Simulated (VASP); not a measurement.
# Cu7O3 in VASP: single point with PBEsol

Aim: the single point of Cu7O3 with PBEsol.

Everything below comes from runs of VASP 6.6.1. Logs are shortened: lines on timing, memory, paths and dates and some standing lists are left out, and cuts for length are marked.

## (1) The cell of the first run

The cell holds a slab with vacuum, 20 atoms: a = 4.222 Å, b = 4.222 Å, c = 27.667 Å, α = 90.00°, β = 90.00°, γ = 90.00°.

## (2) Single point, PBEsol

File INCAR:

```
SYSTEM = Cu7O3
PREC = Accurate
ENCUT = 520
EDIFF = 1E-6
ISMEAR = 0
SIGMA = 0.05
LREAL = .FALSE.
LASPH = .TRUE.
NELM = 120
ALGO = Normal
ISIF = 2
LWAVE = .FALSE.
LCHARG = .FALSE.
LDIPOL = .TRUE.
IDIPOL = 3
DIPOL = 0.5 0.5 0.500
GGA = PS
NBANDS = 111
GGA_COMPAT = .FALSE.
NELMDL = -8
```

File KPOINTS:

```
Automatic mesh
0
G
  8 8 1
  0 0 0
```

File POSCAR:

```
Cu7O3
1.0
    4.2223527968      0.0000000000      0.0000000000
    0.0000000000      4.2223527968      0.0000000000
    0.0000000000      0.0000000000     27.6670583905
Cu O
14 6
Direct
    0.7500000000      0.7500000000      0.2710804992
    0.2500000000      0.2500000000      0.2710804992
    0.2500000000      0.7500000000      0.3473869995
    0.7500000000      0.2500000000      0.3473869995
    0.7500000000      0.7500000000      0.4236934997
    0.2500000000      0.2500000000      0.4236934997
    0.2500000000      0.7500000000      0.5000000000
    0.7500000000      0.2500000000      0.5000000000
    0.7500000000      0.7500000000      0.5763065003
    0.2500000000      0.2500000000      0.5763065003
    0.2500000000      0.7500000000      0.6526130005
    0.7500000000      0.2500000000      0.6526130005
    0.7500000000      0.7500000000      0.7289195008
    0.2500000000      0.2500000000      0.7289195008
    0.5000000000      0.5000000000      0.3092337493
    0.0000000000      0.0000000000      0.3855402496
    0.5000000000      0.5000000000      0.4618467499
    0.0000000000      0.0000000000      0.5381532501
    0.5000000000      0.5000000000      0.6144597504
    0.0000000000      0.0000000000      0.6907662507
```

Potentials or basis: VASP PAW PBE potentials, release 64 (Cu, O).

Started as:

```sh
$ cat potpaw_PBE.64/Cu/POTCAR potpaw_PBE.64/O/POTCAR > POTCAR
$ mpirun -np 1 vasp_std > vasp.out
```

OUTCAR:

```text
SYSTEM = Cu7O3
   PREC = Accurate
   ENCUT = 520
   EDIFF = 1E-6
   ISMEAR = 0
   LREAL = .FALSE.
   LASPH = .TRUE.
   NELM = 120
   ISIF = 2
   GGA = PS
   NELMDL = -8

 ion  position               nearest neighbor table
   1  0.750  0.750  0.271-  15 1.83
   2  0.250  0.250  0.271-  15 1.83
   3  0.250  0.750  0.347-  16 1.83  15 1.83
   4  0.750  0.250  0.347-  16 1.83  15 1.83
   5  0.750  0.750  0.424-  16 1.83  17 1.83
   6  0.250  0.250  0.424-  16 1.83  17 1.83
   7  0.250  0.750  0.500-  17 1.83  18 1.83
   8  0.750  0.250  0.500-  17 1.83  18 1.83
   9  0.750  0.750  0.576-  19 1.83  18 1.83
  10  0.250  0.250  0.576-  19 1.83  18 1.83
  11  0.250  0.750  0.653-  19 1.83  20 1.83
  12  0.750  0.250  0.653-  19 1.83  20 1.83
  13  0.750  0.750  0.729-  20 1.83
  14  0.250  0.250  0.729-  20 1.83
  15  0.500  0.500  0.309-   1 1.83   2 1.83   3 1.83   4 1.83
  16  0.000  0.000  0.386-   3 1.83   4 1.83   5 1.83   6 1.83
  17  0.500  0.500  0.462-   7 1.83   8 1.83   5 1.83   6 1.83
  18  0.000  0.000  0.538-   7 1.83   8 1.83   9 1.83  10 1.83
  19  0.500  0.500  0.614-  11 1.83  12 1.83   9 1.83  10 1.83
  20  0.000  0.000  0.691-  13 1.83  14 1.83  11 1.83  12 1.83

  LATTYP: Found a simple tetragonal cell.
 ALAT       =     4.2223527968
 C/A-ratio  =     6.5525217153

  Lattice vectors:

 A1 = (   4.2223527968,   0.0000000000,   0.0000000000)
 A2 = (   0.0000000000,   4.2223527968,   0.0000000000)
 A3 = (   0.0000000000,   0.0000000000,  27.6670583905)

Analysis of symmetry for initial positions (statically):
=====================================================================
 Subroutine PRICEL returns:
 Original cell was already a primitive cell.

 Routine SETGRP: Setting up the symmetry group for a
 simple tetragonal supercell.

 Subroutine GETGRP returns: Found  8 space group operations
 (whereof  4 operations were pure point group operations)
 out of a pool of 16 trial point group operations.

The static configuration has the point symmetry C_2v.
 The point group associated with its full space group is D_2h.

Analysis of symmetry for dynamics (positions and initial velocities):
=====================================================================
 Subroutine PRICEL returns:
 Original cell was already a primitive cell.

 Routine SETGRP: Setting up the symmetry group for a
 simple tetragonal supercell.

 Subroutine GETGRP returns: Found  8 space group operations
 (whereof  4 operations were pure point group operations)
 out of a pool of 16 trial point group operations.

[... 147 lines left out ...]
   EFERMI =   0.00;   METHOD = LEGACY
   ISMEAR =     0;   SIGMA  =   0.05  broadening in eV -4-tet -1-fermi 0-gaus
   EFERMI_NEDOS =   21; number of points for ismear=-14 and -15
   IALGO  =     38    algorithm
   IMIX   =      4    mixing-type and parameters
     AMIX     =   0.40;   BMIX     =  1.00
     AMIX_MAG =   1.60;   BMIX_MAG =  1.00
  volume/ion in A,a.u.               =      24.66       166.43
  Fermi-wavevector in a.u.,A,eV,Ry     =   1.191156  2.250959 19.304666  1.418853
  Thomas-Fermi vector in A             =   2.327224
   LORBIT       =      0    0 simple, 1 ext, 2 COOP (PROOUT), +10 PAW based schemes
   GGA     = PS    functional components
   LHFCALC =     F    Hartree Fock is set to
   AEXX    =    0.0000 exact exchange contribution
   IVDW    =     0    specifies the selected vdW correction
   LEPSILON=     F    determine dielectric tensor
   LRPA    =     F    only Hartree local field effects (RPA)
 non-spin polarized calculation
 Gauss-broadening in eV      SIGMA  =   0.05
  energy-cutoff  :      520.00
  volume of cell :      493.26
 maximum number of plane-waves:     13356
   NGX = 15   NGY = 15   NGZ =103

 dipolmoment           0.000000      0.000000      0.000000 electrons x Angstroem

 number of electron     190.0000445 magnetization

 dipolmoment           0.000000      0.000000     -0.000000 electrons x Angstroem

 Free energy of the ion-electron system (eV)
  ---------------------------------------------------
  ext. energy  EPLUGINS =         0.00000000
  ---------------------------------------------------
  free energy    TOTEN  =       -92.73927523 eV

  energy without entropy =      -92.73523216  energy(sigma->0) =      -92.73725369

 E-fermi :   0.4268     XC(G=0):  -6.6085

 val. band max:        0.4128211241   @ k =   0.2500   0.2500   0.0000
 cond. band min:       0.4936124255   @ k =   0.3750   0.1250   0.0000
 fundamental gap:      0.0807913014
 Fermi energy:         0.4268166335

 k-point     1 :       0.0000    0.0000    0.0000
  band No.  band energies     occupation
      1     -20.0446      2.00000
      2     -19.8870      2.00000
      3     -19.6978      2.00000
      4     -19.5079      2.00000
      5     -19.3474      2.00000
      6     -19.2897      2.00000
[... 2299 lines left out ...]
    106       3.5992      0.00000
    107       3.9524      0.00000
 [bands above 107 left out]

------------------------ aborting loop because EDIFF is reached ----------------------------------------

 vacuum level on the upper side and lower side of the slab       (xc-potential included)        -0.201        -0.201

  FORCE on cell =-STRESS in cart. coord.  units (eV):
  Direction    XX          YY          ZZ          XY          YZ          ZX
  --------------------------------------------------------------------------------------
  -------------------------------------------------------------------------------------
  Total       -2.9117875     -2.9117875      0.1404247      1.0962300      0.0000000      0.0000000
  in kB       -9.4579767     -9.4579767      0.4561230      3.5607398      0.0000000      0.0000000
  external PRESSURE =      -6.1532768 kB  Pullay stress =       0.0000000 kB

 VOLUME and BASIS-vectors are now :
 -----------------------------------------------------------------------------
  energy-cutoff  :      520.00
  volume of cell :      493.26
      direct lattice vectors                 reciprocal lattice vectors
     4.222352797  0.000000000  0.000000000     0.236834781  0.000000000  0.000000000
     0.000000000  4.222352797  0.000000000     0.000000000  0.236834781  0.000000000
     0.000000000  0.000000000 27.667058390     0.000000000  0.000000000  0.036144067

 POSITION                                       TOTAL-FORCE (eV/Angst)
 -----------------------------------------------------------------------------------
      3.16676      3.16676      7.50000         1.028044      1.028044      0.014747
      1.05559      1.05559      7.50000        -1.028044     -1.028044      0.014747
      1.05559      3.16676      9.61118        -0.004823      0.004823     -0.288580
      3.16676      1.05559      9.61118         0.004823     -0.004823     -0.288580
      3.16676      3.16676     11.72235         0.013199      0.013199     -0.017731
      1.05559      1.05559     11.72235        -0.013199     -0.013199     -0.017731
[... 12 lines left out ...]
      2.11118      2.11118     17.00029         0.000000     -0.000000     -0.141246
      0.00000      0.00000     19.11147         0.000000     -0.000000     -0.322277
 -----------------------------------------------------------------------------------
    total drift:                                0.000000     -0.000000     -0.000000

  FREE ENERGIE OF THE ION-ELECTRON SYSTEM (eV)
  ---------------------------------------------------
  free  energy   TOTEN  =       -92.7392752303 eV

  energy  without entropy=      -92.7352321558  energy(sigma->0) =      -92.73725369

 vacuum level on the upper side and lower side of the slab         4.915         4.915
```

OSZICAR:

```text
N       E                     dE             d eps       ncg     rms          rms(c)
DAV:   1     0.218874290478E+04    0.21887E+04   -0.81366E+04  4662   0.216E+03
DAV:   2     0.442631385600E+03   -0.17461E+04   -0.16803E+04  4662   0.514E+02
DAV:   3    -0.218379529599E+02   -0.46447E+03   -0.43940E+03  6337   0.271E+02
[... 23 lines left out ...]
DAV:  27    -0.927392589331E+02   -0.13733E-04   -0.10710E-06  3186   0.936E-03    0.961E-04
DAV:  28    -0.927392676903E+02   -0.87572E-05   -0.54992E-07  3163   0.935E-03    0.123E-03
DAV:  29    -0.927392727001E+02   -0.50099E-05   -0.44130E-07  2984   0.702E-03    0.703E-04
DAV:  30    -0.927392745408E+02   -0.18406E-05   -0.16042E-07  2911   0.279E-03    0.449E-04
DAV:  31    -0.927392752303E+02   -0.68950E-06   -0.72691E-08  2816   0.269E-03
   1 F= -.92739275E+02 E0= -.92737254E+02  d E =-.404307E-02
```

stdout:

```text
POSCAR found type information on POSCAR CuO
 POSCAR found :  2 types and      20 ions
 scaLAPACK will be used
 -----------------------------------------------------------------------------
|                                                                             |
|                                                                             |
|     You have a (more or less) 'large supercell' and for larger cells it     |
|     might be more efficient to use real-space projection operators.         |
|     Therefore, try LREAL= Auto in the INCAR file.                           |
|     Mind: For very accurate calculation, you might also keep the            |
|     reciprocal projection scheme (i.e. LREAL=.FALSE.).                      |
|                                                                             |
 -----------------------------------------------------------------------------

 -----------------------------------------------------------------------------
|                                                                             |
|                                                                             |
|     You enforced a specific xc type in the INCAR file but a different       |
|     I HOPE YOU KNOW WHAT YOU ARE DOING!                                     |
|                                                                             |
 -----------------------------------------------------------------------------

 LDA part: xc-table for (Slater+PW92), standard interpolation
 POSCAR, INCAR and KPOINTS ok, starting setup
 FFT: planning ... GRIDC
 FFT: planning ... GRID_SOFT
 FFT: planning ... GRID
 WAVECAR not read
 entering main loop
```

It took 31 min on 1 thread of AMD EPYC 9R45 (Zen 5), shared host; peak memory 0.95 GiB.

Results:

```yaml
Free_energy: -92.7393 eV
Largest_force: 1.454 eV/Å
Band_gap_on_the_k_mesh: zero (bands 95 and 96 overlap by 0.91 eV)
```

Forces in eV/Å, atoms in the order of the input:
```
Cu   1.028  1.028  0.015
Cu  -1.028 -1.028  0.015
Cu  -0.005  0.005 -0.289
Cu   0.005 -0.005 -0.289
Cu   0.013  0.013 -0.018
Cu  -0.013 -0.013 -0.018
Cu   0.000  0.000  0.000
Cu   0.000  0.000  0.000
Cu  -0.013 -0.013  0.018
Cu   0.013  0.013  0.018
Cu   0.005 -0.005  0.289
Cu  -0.005  0.005  0.289
Cu  -1.028 -1.028 -0.015
Cu   1.028  1.028 -0.015
O    0.000  0.000  0.322
O    0.000  0.000  0.141
O    0.000  0.000  0.009
O    0.000  0.000 -0.009
O    0.000  0.000 -0.141
O    0.000  0.000 -0.322
```

Levels at points of the mesh, in eV from the Fermi level:
```csv
k point,band 92,band 93,band 94,band 95,band 96,band 97,band 98,band 99,band 100,band 101
"(0.00, 0.00, 0.00)",-0.50,-0.32,-0.32,-0.23,-0.23,0.65,1.18,1.20,1.34,1.91
"(0.50, 0.00, 0.00)",-0.68,-0.55,-0.55,0.17,0.17,1.05,1.05,1.88,1.88,2.10
"(0.50, 0.50, 0.00)",-0.75,-0.74,-0.73,0.53,0.56,1.69,1.75,2.01,2.23,2.38
```

Caveat: the PAW data sets were made with another functional, which shifts forces and pressure a little.

The gap in the log of VASP goes by the Fermi energy; the results here count the filled bands.